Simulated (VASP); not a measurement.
# NiO (Fm-3m) in VASP: notebook

Runs on NiO. Level: PBEsol+U. Tasks: single point.

All numbers are computed with VASP 6.6.1; they aren't measurements. Logs are shortened: lines on timing, memory, paths and dates and some standing lists are left out, and cuts for length are marked.

## (1) The cell of the first run

The structure is cubic, space group Fm-3m (No. 225). Conventional cell: a = 4.183 Å, b = 4.183 Å, c = 4.183 Å, α = 90.00°, β = 90.00°, γ = 90.00°. Ni (site symmetry m-3m) has 6 O at 2.09 Å within 2.8 Å. O (site symmetry m-3m) has 6 Ni at 2.09 Å within 2.8 Å.

## (2) Single point, PBEsol+U, collinear spin, antiferromagnetic start

Input file INCAR:

```
SYSTEM = NiO
  ALGO = Normal
  EDIFF = 1E-6
  ENCUT = 700
  GGA = PS
  GGA_COMPAT = .FALSE.
  ISIF = 2
  ISMEAR = 0
  ISPIN = 2
  LASPH = .TRUE.
  LCHARG = .FALSE.
  LDAU = .TRUE.
  LDAUJ = 0 0
  LDAUL = 2 -1
  LDAUPRINT = 1
  LDAUTYPE = 2
  LDAUU = 7.2 0
  LMAXMIX = 4
  LORBIT = 11
  LREAL = .FALSE.
  LWAVE = .FALSE.
  MAGMOM = 2 -2 0 0
  NBANDS = 36
  NELM = 200
  PREC = Accurate
  SIGMA = 0.05
```

Input file KPOINTS:

```
k-points
0
G
  6 6 6
  0 0 0
```

Input file POSCAR:

```
NiO
1.0
    0.0000000000      2.0913095126      2.0913095126
    4.1826190252      2.0913095126      2.0913095126
    4.1826190252      4.1826190252      0.0000000000
Ni O
2 2
Direct
    0.0000000000      0.0000000000      0.0000000000
    0.0000000000      0.0000000000      0.5000000000
    0.5000000000      0.5000000000      0.0000000000
    0.5000000000      0.5000000000      0.5000000000
```

Potentials or basis: VASP PAW PBE potentials, release 64 (Ni_sv_GW, O).

Started as:

```sh
$ cat potpaw_PBE.64/Ni_sv_GW/POTCAR potpaw_PBE.64/O/POTCAR > POTCAR
$ mpirun -np 1 vasp_std > vasp.out
```

OUTCAR:

```text
SYSTEM = NiO
   EDIFF = 1E-6
   ENCUT = 700
   GGA = PS
   ISIF = 2
   ISMEAR = 0
   ISPIN = 2
   LASPH = .TRUE.
   LORBIT = 11
   LREAL = .FALSE.
   NELM = 200
   PREC = Accurate

 ion  position               nearest neighbor table
   1  0.000  0.000  0.000-   4 2.09   3 2.09   4 2.09   3 2.09   4 2.09   4 2.09
   2  0.000  0.000  0.500-   3 2.09   3 2.09   4 2.09   4 2.09   3 2.09   3 2.09
   3  0.500  0.500  0.000-   2 2.09   1 2.09   2 2.09   1 2.09   2 2.09   2 2.09
   4  0.500  0.500  0.500-   1 2.09   1 2.09   2 2.09   2 2.09   1 2.09   1 2.09

  LATTYP: Found a simple tetragonal cell.
 ALAT       =     2.9575582758
 C/A-ratio  =     1.4142135624

  Lattice vectors:

 A1 = (   0.0000000000,  -2.0913095126,   2.0913095126)
 A2 = (   0.0000000000,  -2.0913095126,  -2.0913095126)
 A3 = (   4.1826190252,   0.0000000000,   0.0000000000)

Analysis of symmetry for initial positions (statically):
=====================================================================
 Subroutine PRICEL returns following result:

  LATTYP: Found a face centered cubic cell.
 ALAT       =     4.1826190252
[... 12 lines left out ...]
 Subroutine GETGRP returns: Found 16 space group operations
 (whereof 16 operations were pure point group operations)
 out of a pool of 16 trial point group operations.

The static configuration has the point symmetry D_4h.

Analysis of symmetry for dynamics (positions and initial velocities):
=====================================================================
 Subroutine PRICEL returns following result:

  LATTYP: Found a face centered cubic cell.
 ALAT       =     4.1826190252
[... 12 lines left out ...]
 Subroutine GETGRP returns: Found 16 space group operations
 (whereof 16 operations were pure point group operations)
 out of a pool of 16 trial point group operations.

The dynamic configuration has the point symmetry D_4h.

Analysis of structural, dynamic, and magnetic symmetry:
=====================================================================
 Subroutine PRICEL returns following result:

  LATTYP: Found a face centered cubic cell.
 ALAT       =     4.1826190252
[... 12 lines left out ...]
 Subroutine GETGRP returns: Found 16 space group operations
 (whereof 16 operations were pure point group operations)
 out of a pool of 16 trial point group operations.

The overall configuration has the point symmetry D_4h.

 Subroutine INISYM returns: Found 16 space group operations
 (whereof 16 operations are pure point group operations),
 and found     2 'primitive' translations

----------------------------------------------------------------------------------------

                                     Primitive cell

  volume of cell :      18.2930

  direct lattice vectors                    reciprocal lattice vectors
    -2.091309513  2.091309513  0.000000000    -0.239084649  0.239084649 -0.239084649
    -2.091309513  0.000000000  2.091309513    -0.239084649 -0.239084649  0.239084649
     0.000000000  2.091309513  2.091309513     0.239084649  0.239084649  0.239084649

  length of vectors
[... 143 lines left out ...]
 -0.0000 -0.0000  0.0896  0.0000  0.0004
 -0.0000  0.0000  0.0000  0.9315 -0.0000
  0.0000  0.0000  0.0004 -0.0000  0.0891

 occupancies and eigenvectors

  o =  0.0889  v =  0.0000  0.0000  0.0000  0.0000  0.0000  0.0000 -0.0000  0.5000 -0.0000 -0.8660      0.0000  0.0000  0.0000  0.0000  0.0000  0.0000  0.0000  0.0000  0.0000  0.0000
  o =  0.0898  v =  0.0000  0.0000  0.0000  0.0000  0.0000  0.0000 -0.0000 -0.8660  0.0000 -0.5000      0.0000  0.0000  0.0000  0.0000  0.0000  0.0000  0.0000  0.0000  0.0000  0.0000
  o =  0.9315  v =  0.0000  0.0000  0.0000  0.0000  0.0000  0.0000  0.0000 -0.0000 -1.0000  0.0000      0.0000  0.0000  0.0000  0.0000  0.0000  0.0000  0.0000  0.0000  0.0000  0.0000
  o =  0.9315  v =  0.0000  0.0000  0.0000  0.0000  0.0000  1.0000  0.0000  0.0000  0.0000  0.0000      0.0000  0.0000  0.0000  0.0000  0.0000  0.0000  0.0000  0.0000  0.0000  0.0000
  o =  0.9315  v =  0.0000  0.0000  0.0000  0.0000  0.0000  0.0000  1.0000  0.0000  0.0000 -0.0000      0.0000  0.0000  0.0000  0.0000  0.0000  0.0000  0.0000  0.0000  0.0000  0.0000
  o =  0.9395  v =  0.0000  1.0000  0.0000 -0.0000  0.0000  0.0000  0.0000  0.0000  0.0000  0.0000      0.0000  0.0000  0.0000  0.0000  0.0000  0.0000  0.0000  0.0000  0.0000  0.0000
  o =  0.9395  v =  0.0000 -0.0000 -0.0000 -1.0000  0.0000  0.0000  0.0000  0.0000  0.0000  0.0000      0.0000  0.0000  0.0000  0.0000  0.0000  0.0000  0.0000  0.0000  0.0000  0.0000
  o =  0.9395  v =  1.0000  0.0000  0.0000  0.0000  0.0000  0.0000  0.0000  0.0000  0.0000  0.0000      0.0000  0.0000  0.0000  0.0000  0.0000  0.0000  0.0000  0.0000  0.0000  0.0000
  o =  0.9701  v =  0.0000  0.0000  0.5000 -0.0000 -0.8660  0.0000  0.0000  0.0000  0.0000  0.0000      0.0000  0.0000  0.0000  0.0000  0.0000  0.0000  0.0000  0.0000  0.0000  0.0000
  o =  0.9703  v =  0.0000  0.0000 -0.8660 -0.0000 -0.5000  0.0000  0.0000  0.0000  0.0000  0.0000      0.0000  0.0000  0.0000  0.0000  0.0000  0.0000  0.0000  0.0000  0.0000  0.0000

atom =   2  type =  1  l = 2

 onsite density matrix

spin component  1

  0.9315 -0.0000 -0.0000 -0.0000  0.0000
 -0.0000  0.9315 -0.0000  0.0000  0.0000
 -0.0000 -0.0000  0.0896  0.0000  0.0004
 -0.0000  0.0000  0.0000  0.9315 -0.0000
  0.0000  0.0000  0.0004 -0.0000  0.0891

spin component  2

  0.9395 -0.0000 -0.0000 -0.0000 -0.0000
 -0.0000  0.9395 -0.0000  0.0000  0.0000
 -0.0000 -0.0000  0.9702 -0.0000  0.0001
 -0.0000  0.0000 -0.0000  0.9395 -0.0000
 -0.0000  0.0000  0.0001 -0.0000  0.9702

 occupancies and eigenvectors

  o =  0.0889  v =  0.0000  0.0000  0.5000  0.0000 -0.8660  0.0000  0.0000  0.0000  0.0000  0.0000      0.0000  0.0000  0.0000  0.0000  0.0000  0.0000  0.0000  0.0000  0.0000  0.0000
  o =  0.0898  v =  0.0000  0.0000 -0.8660 -0.0000 -0.5000  0.0000  0.0000  0.0000  0.0000  0.0000      0.0000  0.0000  0.0000  0.0000  0.0000  0.0000  0.0000  0.0000  0.0000  0.0000
  o =  0.9315  v =  0.0000  0.0000  0.0000 -1.0000  0.0000  0.0000  0.0000  0.0000  0.0000  0.0000      0.0000  0.0000  0.0000  0.0000  0.0000  0.0000  0.0000  0.0000  0.0000  0.0000
  o =  0.9315  v =  1.0000  0.0000  0.0000  0.0000  0.0000  0.0000  0.0000  0.0000  0.0000  0.0000      0.0000  0.0000  0.0000  0.0000  0.0000  0.0000  0.0000  0.0000  0.0000  0.0000
  o =  0.9315  v =  0.0000  1.0000  0.0000  0.0000 -0.0000  0.0000  0.0000  0.0000  0.0000  0.0000      0.0000  0.0000  0.0000  0.0000  0.0000  0.0000  0.0000  0.0000  0.0000  0.0000
  o =  0.9395  v =  0.0000  0.0000  0.0000  0.0000  0.0000  0.0000  1.0000 -0.0000 -0.0000  0.0000      0.0000  0.0000  0.0000  0.0000  0.0000  0.0000  0.0000  0.0000  0.0000  0.0000
  o =  0.9395  v =  0.0000  0.0000  0.0000  0.0000  0.0000  1.0000  0.0000  0.0000  0.0000  0.0000      0.0000  0.0000  0.0000  0.0000  0.0000  0.0000  0.0000  0.0000  0.0000  0.0000
  o =  0.9395  v =  0.0000  0.0000  0.0000  0.0000  0.0000  0.0000 -0.0000  0.0000 -1.0000  0.0000      0.0000  0.0000  0.0000  0.0000  0.0000  0.0000  0.0000  0.0000  0.0000  0.0000
  o =  0.9701  v =  0.0000  0.0000  0.0000  0.0000  0.0000  0.0000  0.0000  0.5000 -0.0000 -0.8660      0.0000  0.0000  0.0000  0.0000  0.0000  0.0000  0.0000  0.0000  0.0000  0.0000
  o =  0.9703  v =  0.0000  0.0000  0.0000  0.0000  0.0000  0.0000 -0.0000 -0.8660 -0.0000 -0.5000      0.0000  0.0000  0.0000  0.0000  0.0000  0.0000  0.0000  0.0000  0.0000  0.0000

 number of electron      47.9999997 magnetization       0.0000000

 Free energy of the ion-electron system (eV)
  ---------------------------------------------------
  ext. energy  EPLUGINS =         0.00000000
  ---------------------------------------------------
  free energy    TOTEN  =       -21.37269096 eV

  energy without entropy =      -21.37269096  energy(sigma->0) =      -21.37269096

 E-fermi :   6.3954     XC(G=0): -13.2501

 val. band max:        6.1154895843   @ k =   0.5000   0.0000   0.0000
 cond. band min:       8.4878338129   @ k =   0.0000   0.0000   0.0000
 fundamental gap:      2.3723442286
 Fermi energy:         6.3953714007

 spin component 1

 k-point     1 :       0.0000    0.0000    0.0000
  band No.  band energies     occupation
      1     -97.6179      1.00000
      2     -95.3618      1.00000
      3     -58.1558      1.00000
      4     -58.1462      1.00000
      5     -58.1462      1.00000
      6     -55.9507      1.00000
[... 1865 lines left out ...]
     35      26.1430      0.00000
     36      26.3532      0.00000

 [... further k-points ...]

------------------------ aborting loop because EDIFF is reached ----------------------------------------

  FORCE on cell =-STRESS in cart. coord.  units (eV):
  Direction    XX          YY          ZZ          XY          YZ          ZX
  --------------------------------------------------------------------------------------
  -------------------------------------------------------------------------------------
  Total        0.1095641      0.1362913      0.1362913      0.0000000      0.0000000      0.0000000
  in kB        4.7980394      5.9684821      5.9684821      0.0000000      0.0000000      0.0000000
  external PRESSURE =       5.5783346 kB  Pullay stress =       0.0000000 kB

 VOLUME and BASIS-vectors are now :
 -----------------------------------------------------------------------------
  energy-cutoff  :      700.00
  volume of cell :       36.59
      direct lattice vectors                 reciprocal lattice vectors
     0.000000000  2.091309513  2.091309513    -0.239084649  0.239084649  0.239084649
     4.182619025  2.091309513  2.091309513     0.239084649 -0.239084649  0.239084649
     4.182619025  4.182619025  0.000000000     0.000000000  0.239084649 -0.239084649

 POSITION                                       TOTAL-FORCE (eV/Angst)
 -----------------------------------------------------------------------------------
      0.00000      0.00000      0.00000         0.000000      0.000000      0.000000
      2.09131      2.09131      0.00000         0.000000     -0.000000      0.000000
      2.09131      2.09131      2.09131        -0.000000     -0.000000     -0.000000
      4.18262      4.18262      2.09131         0.000000      0.000000     -0.000000
 -----------------------------------------------------------------------------------
    total drift:                                0.000000      0.000000      0.000000

  FREE ENERGIE OF THE ION-ELECTRON SYSTEM (eV)
  ---------------------------------------------------
  free  energy   TOTEN  =       -21.3726909620 eV

  energy  without entropy=      -21.3726909620  energy(sigma->0) =      -21.37269096

 total charge

# of ion       s       p       d       f       tot
--------------------------------------------------
    1        2.164   6.235   7.706   0.010  16.115
    2        2.164   6.235   7.706   0.010  16.115
    3        1.537   3.482   0.000   0.000   5.019
    4        1.537   3.482   0.000   0.000   5.019
--------------------------------------------------
tot          7.402  19.433  15.412   0.020  42.267

 magnetization (x)

# of ion       s       p       d       f       tot
--------------------------------------------------
    1        0.012   0.015   1.783   0.001   1.810
    2       -0.012  -0.015  -1.783  -0.001  -1.810
    3       -0.008  -0.048   0.000   0.000  -0.055
    4        0.008   0.048   0.000   0.000   0.055
--------------------------------------------------
tot          0.000   0.000   0.000   0.000   0.000
```

Run time: 5.4 min. Hardware: 1 thread of Intel Xeon Platinum 8488C (Sapphire Rapids), shared host; peak memory 0.38 GiB.

What came out:

```yaml
Free_energy: -21.3727 eV
Pressure: 0.6 GPa
Band_gap_on_the_k_mesh: 2.37 eV
Net_moment: 0.00 μB per cell
Site_moments: Ni +1.81, -1.81; O -0.06, +0.06 μB
Valence_electrons_inside_the_program's_atomic_spheres: Ni 16.11; O 5.02
```

Levels at points of the mesh, in eV from the valence-band top:
Spin up:
| k point | band 20 | band 21 | band 22 | band 23 | band 24 | band 25 | band 26 | band 27 | band 28 | band 29 |
| --- | --- | --- | --- | --- | --- | --- | --- | --- | --- | --- |
| (0.00, 0.00, 0.00) | -3.02 | -3.02 | -1.59 | -1.59 | -1.59 | 2.37 | 3.17 | 3.42 | 6.82 | 11.53 |
| (0.50, 0.00, 0.00) | -2.56 | -2.49 | -2.20 | 0.00 | 0.00 | 5.28 | 5.29 | 6.17 | 6.24 | 10.81 |
| (0.50, 0.50, 0.00) | -3.06 | -3.01 | -3.01 | -2.97 | -2.97 | 3.56 | 3.78 | 6.57 | 7.06 | 11.53 |
| (0.00, 0.00, 0.50) | -3.05 | -2.54 | -2.26 | -1.78 | -0.23 | 3.59 | 5.28 | 7.85 | 8.05 | 11.50 |
| (0.50, 0.00, 0.50) | -3.26 | -2.97 | -2.64 | -2.64 | -2.15 | 3.80 | 4.24 | 9.05 | 9.69 | 11.25 |
| (0.00, 0.50, 0.50) | -2.72 | -1.81 | -1.81 | -1.71 | -1.71 | 3.17 | 3.44 | 6.15 | 7.08 | 13.27 |
Spin down:
| k point | band 22 | band 23 | band 24 | band 25 | band 26 | band 27 |
| --- | --- | --- | --- | --- | --- | --- |
| (0.00, 0.00, 0.00) | -1.59 | -1.59 | -1.59 | 2.37 | 3.17 | 3.42 |
| (0.50, 0.00, 0.00) | -2.20 | 0.00 | 0.00 | 5.28 | 5.29 | 6.17 |
| (0.50, 0.50, 0.00) | -3.01 | -2.97 | -2.97 | 3.56 | 3.78 | 6.57 |
| (0.00, 0.00, 0.50) | -2.26 | -1.78 | -0.23 | 3.59 | 5.28 | 7.85 |
| (0.50, 0.00, 0.50) | -2.64 | -2.64 | -2.15 | 3.80 | 4.24 | 9.05 |
| (0.00, 0.50, 0.50) | -1.81 | -1.71 | -1.71 | 3.17 | 3.44 | 6.15 |

Eigenvalues of the final occupation matrices:
```
    site  spin  trace               eigenvalues
site 1 d     1   4.76  0.94 0.94 0.94 0.97 0.97
site 1 d     2   2.97  0.09 0.09 0.93 0.93 0.93
site 2 d     1   2.97  0.09 0.09 0.93 0.93 0.93
site 2 d     2   4.76  0.94 0.94 0.94 0.97 0.97
```

Caveat: the PAW data sets were made with another functional, which shifts forces and pressure a little. The state reached can hang on the start; a lower one may exist.

## (3) Single point, PBEsol+U, collinear spin, antiferromagnetic start

Input file INCAR:

```
PREC = Accurate
ENCUT = 520
EDIFF = 1E-6
ISMEAR = 0
SIGMA = 0.05
LREAL = False
LASPH = True
NELM = 150
ALGO = Normal
ISIF = 2
LWAVE = False
LCHARG = False
ISPIN = 2
MAGMOM = 1.85 -1.85 0 0
LORBIT = 11
LMAXMIX = 4
LDAU = True
LDAUTYPE = 2
LDAUL = 2 -1
LDAUU = 7.2 0
LDAUJ = 0 0
LDAUPRINT = 1
GGA = PS
NBANDS = 28
```

Input file KPOINTS:

```
Automatic mesh
0
Gamma
  10 10 10
```

Input file POSCAR:

```
NiO
1.0
    0.0000000000      2.0913095126      2.0913095126
    2.0913095126      0.0000000000      2.0913095126
    4.1826190252      4.1826190252      0.0000000000
Ni O
2 2
Direct
    0.0000000000      0.0000000000      0.0000000000
    0.0000000000      0.0000000000      0.5000000000
    0.5000000000      0.5000000000      0.2500000000
    0.5000000000      0.5000000000      0.7500000000
```

Potentials or basis: VASP PAW PBE potentials, release 64 (Ni, O).

Started as:

```sh
$ cat potpaw_PBE.64/Ni/POTCAR potpaw_PBE.64/O/POTCAR > POTCAR
$ mpirun -np 1 vasp_std > vasp.out
```

It took 6.1 min on 1 thread of Intel Xeon 8481C, shared host; peak memory 0.31 GiB.

The run converged. Its results:

- Free energy: -21.8265 eV
- Pressure: -11.2 GPa
- Band gap on the k mesh: 3.40 eV
- Net moment: 0.00 μB per cell
- Site moments: Ni +1.78, -1.78; O +0.00 μB
- Valence electrons inside the program's atomic spheres: Ni 9.03; O 4.99

Stress tensor (GPa, compression positive):
```
-11.18  -0.07   0.07
 -0.07 -11.18   0.07
  0.07   0.07 -11.18
```

Levels at points of the mesh, in eV from the valence-band top:
Spin up:
```tsv
k point	band 14	band 15	band 16	band 17	band 18	band 19
(0.00, 0.00, 0.00)	-0.69	-0.69	-0.69	3.40	4.53	4.53
(0.50, 0.00, 0.00)	-2.08	-0.65	-0.54	4.73	4.90	7.28
(0.00, 0.00, 0.50)	-1.29	0.00	0.00	4.41	4.41	6.10
(0.50, 0.00, 0.50)	-1.74	-1.30	-0.63	4.50	4.52	9.10
```
Spin down:
```tsv
k point	band 14	band 15	band 16	band 17	band 18	band 19
(0.00, 0.00, 0.00)	-0.69	-0.69	-0.69	3.40	4.53	4.53
(0.50, 0.00, 0.00)	-2.08	-0.65	-0.54	4.73	4.90	7.28
(0.00, 0.00, 0.50)	-1.29	0.00	0.00	4.41	4.41	6.10
(0.50, 0.00, 0.50)	-1.74	-1.30	-0.63	4.50	4.52	9.10
```

Eigenvalues of the final occupation matrices:
```
    site  spin  trace               eigenvalues
site 1 d     1   5.04  0.99 0.99 0.99 1.04 1.04
site 1 d     2   3.25  0.15 0.15 0.98 0.98 0.98
site 2 d     1   3.25  0.15 0.15 0.98 0.98 0.98
site 2 d     2   5.04  0.99 0.99 0.99 1.04 1.04
```

Caveat: the cell stands under tension; the PAW data sets were made with another functional, which shifts forces and pressure a little. A k mesh can miss the band edges.
